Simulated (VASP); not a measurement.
# MgSe (Fm-3m) in VASP: notebook

The runs below take MgSe through single point, with PBE.

Program: VASP 6.6.1. These are calculated values, not measurements. Logs are shortened: lines on timing, memory, paths and dates and some standing lists are left out, and cuts for length are marked.

## (1) The cell of the first run

It takes space group Fm-3m (No. 225, cubic). Conventional cell: a = 5.464 Å, b = 5.464 Å, c = 5.464 Å, α = 90.00°, β = 90.00°, γ = 90.00°. Within 3.6 Å of Mg (site symmetry m-3m) lie 6 Se at 2.73 Å. Se (site symmetry m-3m) has 6 Mg at 2.73 Å within 3.6 Å.

## (2) Single point, PBE

File INCAR:

```
PREC = Accurate
ENCUT = 600
EDIFF = 1E-6
ISMEAR = -1
SIGMA = 0.1
LREAL = F
LASPH = T
NELM = 120
ALGO = Normal
ISIF = 2
LWAVE = F
LCHARG = F
GGA = PE
NBANDS = 11
GGA_COMPAT = F
```

File KPOINTS:

```
regular mesh
0
Gamma
  6 6 6
```

File POSCAR:

```
MgSe
1.0
    0.0000000000      2.7321720000      2.7321720000
    2.7321720000      0.0000000000      2.7321720000
    2.7321720000      2.7321720000      0.0000000000
Mg Se
1 1
Direct
    0.0000000000      0.0000000000      0.0000000000
    0.5000000000      0.5000000000      0.5000000000
```

Potentials or basis: VASP PAW PBE potentials, release 64 (Mg, Se).

Run with:

```bash
$ cat potpaw_PBE.64/Mg/POTCAR potpaw_PBE.64/Se/POTCAR > POTCAR
$ mpirun -np 1 vasp_std > vasp.out
```

OUTCAR:

```text
PREC = Accurate
   ENCUT = 600
   EDIFF = 1E-6
   ISMEAR = -1
   LREAL = F
   LASPH = T
   NELM = 120
   ISIF = 2
   GGA = PE

 ion  position               nearest neighbor table
   1  0.000  0.000  0.000-   2 2.73   2 2.73   2 2.73   2 2.73   2 2.73   2 2.73
   2  0.500  0.500  0.500-   1 2.73   1 2.73   1 2.73   1 2.73   1 2.73   1 2.73

  LATTYP: Found a face centered cubic cell.
 ALAT       =     5.4643440000

  Lattice vectors:

 A1 = (   0.0000000000,   2.7321720000,   2.7321720000)
 A2 = (   2.7321720000,   0.0000000000,   2.7321720000)
 A3 = (   2.7321720000,   2.7321720000,   0.0000000000)

Analysis of symmetry for initial positions (statically):
=====================================================================
 Subroutine PRICEL returns:
 Original cell was already a primitive cell.

 Routine SETGRP: Setting up the symmetry group for a
 face centered cubic supercell.

 Subroutine GETGRP returns: Found 48 space group operations
 (whereof 48 operations were pure point group operations)
 out of a pool of 48 trial point group operations.

The static configuration has the point symmetry O_h .

Analysis of symmetry for dynamics (positions and initial velocities):
=====================================================================
 Subroutine PRICEL returns:
 Original cell was already a primitive cell.

 Routine SETGRP: Setting up the symmetry group for a
 face centered cubic supercell.

 Subroutine GETGRP returns: Found 48 space group operations
 (whereof 48 operations were pure point group operations)
 out of a pool of 48 trial point group operations.

The dynamic configuration has the point symmetry O_h .

 Subroutine INISYM returns: Found 48 space group operations
 (whereof 48 operations are pure point group operations),
 and found     1 'primitive' translations

----------------------------------------------------------------------------------------

                                     Primitive cell

  volume of cell :      40.7900

  direct lattice vectors                    reciprocal lattice vectors
     0.000000000  2.732172000  2.732172000    -0.183004584  0.183004584  0.183004584
     2.732172000  0.000000000  2.732172000     0.183004584 -0.183004584  0.183004584
     2.732172000  2.732172000  0.000000000     0.183004584  0.183004584 -0.183004584

  length of vectors
     3.863874697  3.863874697  3.863874697     0.316973237  0.316973237  0.316973237

  position of ions in fractional coordinates (direct lattice)
     0.000000000  0.000000000  0.000000000
     0.500000000  0.500000000  0.500000000

  ion indices of the primitive-cell ions
   primitive index   ion index
                 1           1
                 2           2

----------------------------------------------------------------------------------------

 KPOINTS: regular mesh

Automatic generation of k-mesh.
 Grid dimensions read from file:
 generate k-points for:    6    6    6

 Generating k-lattice:

  Cartesian coordinates                     Fractional coordinates (reciprocal lattice)
    -0.030500764  0.030500764  0.030500764     0.166666667  0.000000000  0.000000000
     0.030500764 -0.030500764  0.030500764     0.000000000  0.166666667  0.000000000
     0.030500764  0.030500764 -0.030500764     0.000000000  0.000000000  0.166666667

  Length of vectors
     0.052828873  0.052828873  0.052828873

  Shift w.r.t. Gamma in fractional coordinates (k-lattice)
     0.000000000  0.000000000  0.000000000

 Subroutine IBZKPT returns following result:
 ===========================================

 Found     16 irreducible k-points:

 Following reciprocal coordinates:
            Coordinates               Weight
  0.000000  0.000000  0.000000      1.000000
  0.166667  0.000000  0.000000      8.000000
  0.333333  0.000000  0.000000      8.000000
  0.500000  0.000000  0.000000      4.000000
  0.166667  0.166667  0.000000      6.000000
  0.333333  0.166667  0.000000     24.000000
[... 8 lines left out ...]
 -0.333333  0.333333  0.166667     24.000000
 -0.333333  0.500000  0.166667     12.000000
   k-points           NKPTS =     16   k-points in BZ     NKDIM =     16   number of bands    NBANDS=     11
   number of dos      NEDOS =    301   number of ions     NIONS =      2
   total plane-waves  NPLWV =  32768
   dimension x,y,z NGX =    32 NGY =   32 NGZ =   32
   dimension x,y,z NGXF=    64 NGYF=   64 NGZF=   64
   ions per type =               1   1
   NGX,Y,Z   is equivalent  to a cutoff of  13.77, 13.77, 13.77 a.u.
   NGXF,Y,Z  is equivalent  to a cutoff of  27.54, 27.54, 27.54 a.u.
 SYSTEM =  unknown system
   PREC   = accura    normal or accurate (medium, high low for compatibility)
   ISTART =      0    job   : 0-new  1-cont  2-samecut
   ICHARG =      2    charge: 1-file 2-atom 10-const
   ISPIN  =      1    spin polarized calculation?
   LNONCOLLINEAR =      F non collinear calculations
   LSORBIT =      F    spin-orbit coupling
   LASPH  =      T    aspherical Exc in radial PAW
   ENCUT  =  600.0 eV  44.10 Ry    6.64 a.u.   7.72  7.72  7.72*2*pi/ulx,y,z
   NELM   =    120;   NELMIN=  2; NELMDL= -5     # of ELM steps
   EDIFF  = 0.1E-05   stopping-criterion for ELM
   LREAL  =      F    real-space projection
   EDIFFG = 0.1E-04   stopping-criterion for IOM
   NSW    =      0    number of steps for IOM
   IBRION =     -1    ionic relax: 0-MD 1-quasi-New 2-CG
   NFREE  =      0    steps in history (QN), initial steepest desc. (CG)
   ISIF   =      2    stress and relaxation
   ISYM   =      2    0-nonsym 1-usesym 2-fastsym
   POTIM  = 0.5000    time-step for ionic-motion
   TEBEG  =    0.0;   TEEND  =   0.0 temperature during run
   PSTRESS=    0.0 pullay stress
   NELECT =       8.0000    total number of electrons
   NUPDOWN=      -1.0000    fix difference up-down
   EMIN   =  10.00;   EMAX   =-10.00  energy-range for DOS
   EFERMI =   0.00;   METHOD = LEGACY
   ISMEAR =    -1;   SIGMA  =   0.10  broadening in eV -4-tet -1-fermi 0-gaus
   EFERMI_NEDOS =   21; number of points for ismear=-14 and -15
   IALGO  =     38    algorithm
   IMIX   =      4    mixing-type and parameters
     AMIX     =   0.40;   BMIX     =  1.00
     AMIX_MAG =   1.60;   BMIX_MAG =  1.00
  volume/ion in A,a.u.               =      20.40       137.63
  Fermi-wavevector in a.u.,A,eV,Ry     =   0.951160  1.797431 12.309257  0.904705
  Thomas-Fermi vector in A             =   2.079604
   LORBIT       =      0    0 simple, 1 ext, 2 COOP (PROOUT), +10 PAW based schemes
   GGA     = PE    functional components
   LHFCALC =     F    Hartree Fock is set to
   AEXX    =    0.0000 exact exchange contribution
   IVDW    =     0    specifies the selected vdW correction
   LEPSILON=     F    determine dielectric tensor
   LRPA    =     F    only Hartree local field effects (RPA)
 non-spin polarized calculation
  energy-cutoff  :      600.00
  volume of cell :       40.79
 maximum number of plane-waves:      1380
   NGX = 15   NGY = 15   NGZ = 15

 number of electron       8.0000000 magnetization

 Free energy of the ion-electron system (eV)
  ---------------------------------------------------
  ext. energy  EPLUGINS =         0.00000000
  ---------------------------------------------------
  free energy    TOTEN  =        -7.48177325 eV

  energy without entropy =       -7.48176054  energy(sigma->0) =       -7.48176689

 E-fermi :   4.1125     XC(G=0):  -9.4589

 val. band max:        3.1699819584   @ k =   0.0000   0.0000   0.0000
 cond. band min:       4.9562089750   @ k =   0.5000   0.5000   0.0000
 fundamental gap:      1.7862270167
 Fermi energy:         4.1125355365

 k-point     1 :       0.0000    0.0000    0.0000
  band No.  band energies     occupation
      1      -9.7334      2.00000
      2       3.1700      1.99984
      3       3.1700      1.99984
      4       3.1700      1.99984
      5       5.7164      0.00000
      6      10.5818      0.00000
      7      10.5818      0.00000
      8      10.5818      0.00000
      9      13.1242      0.00000
     10      13.1242      0.00000
     11      14.1377      0.00000

 k-point     2 :       0.1667    0.0000    0.0000
  band No.  band energies     occupation
      1      -9.5047      2.00000
      2       1.3491      2.00000
      3       3.0041      1.99997
      4       3.0041      1.99997
      5       7.0223      0.00000
      6      10.2930      0.00000
      7      10.7506      0.00000
      8      10.7506      0.00000
      9      12.0493      0.00000
     10      12.0493      0.00000
     11      13.6349      0.00000

 k-point     3 :       0.3333    0.0000    0.0000
  band No.  band energies     occupation
      1      -8.9632      2.00000
      2      -0.8211      2.00000
      3       2.7196      2.00000
      4       2.7196      2.00000
      5       7.1673      0.00000
      6       9.7048      0.00000
      7       9.7048      0.00000
      8      11.6916      0.00000
      9      13.0840      0.00000
     10      13.9367      0.00000
     11      13.9367      0.00000

 k-point     4 :       0.5000    0.0000    0.0000
  band No.  band energies     occupation
      1      -8.6285      2.00000
      2      -1.7432      2.00000
      3       2.5953      2.00000
      4       2.5953      2.00000
      5       6.9860      0.00000
      6       9.2562      0.00000
      7       9.2562      0.00000
      8      11.7378      0.00000
      9      14.5645      0.00000
     10      17.0193      0.00000
     11      17.0193      0.00000

 k-point     5 :       0.1667    0.1667    0.0000
  band No.  band energies     occupation
      1      -9.4304      2.00000
      2       1.4421      2.00000
      3       2.6014      2.00000
      4       2.6014      2.00000
      5       7.6021      0.00000
      6       9.1349      0.00000
      7      10.0851      0.00000
      8      11.7052      0.00000
      9      11.7052      0.00000
     10      13.5792      0.00000
     11      15.2804      0.00000
[... 99 lines left out ...]
 k-point    13 :       0.5000    0.5000    0.0000
  band No.  band energies     occupation
      1      -8.3112      2.00000
      2      -1.0583      2.00000
      3       1.4000      2.00000
      4       1.4000      2.00000
      5       4.9562      0.00043
      6       7.1487      0.00000
      7      14.8484      0.00000
      8      15.2846      0.00000
      9      15.2846      0.00000
     10      15.7658      0.00000
     11      19.0293      0.00000

 k-point    14 :       0.5000    0.3333    0.1667
  band No.  band energies     occupation
      1      -8.5976      2.00000
      2      -0.6462      2.00000
      3       0.9037      2.00000
      4       1.8712      2.00000
      5       7.5472      0.00000
      6       9.3682      0.00000
      7       9.6661      0.00000
      8      12.3287      0.00000
      9      13.9919      0.00000
     10      16.4930      0.00000
     11      17.4298      0.00000

 k-point    15 :      -0.3333    0.3333    0.1667
  band No.  band energies     occupation
      1      -8.3718      2.00000
      2      -0.8484      2.00000
      3       0.3877      2.00000
      4       1.4880      2.00000
      5       7.6992      0.00000
      6       9.1389      0.00000
      7      11.4641      0.00000
      8      11.4659      0.00000
      9      14.1617      0.00000
     10      15.6697      0.00000
     11      18.3405      0.00000

 k-point    16 :      -0.3333    0.5000    0.1667
  band No.  band energies     occupation
      1      -8.2857      2.00000
      2      -0.6277      2.00000
      3       0.5153      2.00000
      4       0.7918      2.00000
      5       6.7304      0.00000
      6       8.9754      0.00000
      7      11.3303      0.00000
      8      12.6271      0.00000
      9      15.6990      0.00000
     10      16.9899      0.00000
     11      17.7231      0.00000

------------------------ aborting loop because EDIFF is reached ----------------------------------------

  FORCE on cell =-STRESS in cart. coord.  units (eV):
  Direction    XX          YY          ZZ          XY          YZ          ZX
  --------------------------------------------------------------------------------------
  -------------------------------------------------------------------------------------
  Total        0.3664698      0.3664698      0.3664698      0.0000000      0.0000000     -0.0000000
  in kB       14.3944368     14.3944368     14.3944368      0.0000000      0.0000000     -0.0000000
  external PRESSURE =      14.3944368 kB  Pullay stress =       0.0000000 kB

 VOLUME and BASIS-vectors are now :
 -----------------------------------------------------------------------------
  energy-cutoff  :      600.00
  volume of cell :       40.79
      direct lattice vectors                 reciprocal lattice vectors
     0.000000000  2.732172000  2.732172000    -0.183004584  0.183004584  0.183004584
     2.732172000  0.000000000  2.732172000     0.183004584 -0.183004584  0.183004584
     2.732172000  2.732172000  0.000000000     0.183004584  0.183004584 -0.183004584

 POSITION                                       TOTAL-FORCE (eV/Angst)
 -----------------------------------------------------------------------------------
      0.00000      0.00000      0.00000         0.000000     -0.000000     -0.000000
      2.73217      2.73217      2.73217        -0.000000      0.000000      0.000000
 -----------------------------------------------------------------------------------
    total drift:                               -0.000000     -0.000000      0.000000

  FREE ENERGIE OF THE ION-ELECTRON SYSTEM (eV)
  ---------------------------------------------------
  free  energy   TOTEN  =        -7.4817732450 eV

  energy  without entropy=       -7.4817605351  energy(sigma->0) =       -7.48176689
```

Wall time 10 s (1 thread of AMD EPYC 7R13 (Zen 3), shared host); peak memory 0.14 GiB.

What came out:

```yaml
Free_energy: -7.4818 eV
Pressure: 1.4 GPa
Band_gap_on_the_k_mesh: 1.79 eV (least direct gap 2.55 eV)
```

Levels at points of the mesh, in eV from the valence-band top:
| k point | band 1 | band 2 | band 3 | band 4 | band 5 | band 6 | band 7 | band 8 |
| --- | --- | --- | --- | --- | --- | --- | --- | --- |
| (0.00, 0.00, 0.00) | -12.90 | 0.00 | 0.00 | 0.00 | 2.55 | 7.41 | 7.41 | 7.41 |
| (0.50, 0.00, 0.00) | -11.80 | -4.91 | -0.57 | -0.57 | 3.82 | 6.09 | 6.09 | 8.57 |
| (0.50, 0.50, 0.00) | -11.48 | -4.23 | -1.77 | -1.77 | 1.79 | 3.98 | 11.68 | 12.11 |

A k mesh can miss the band edges. As with any semilocal functional, this PBE gap is likely too small.

(Continued in part 2 of 2.)
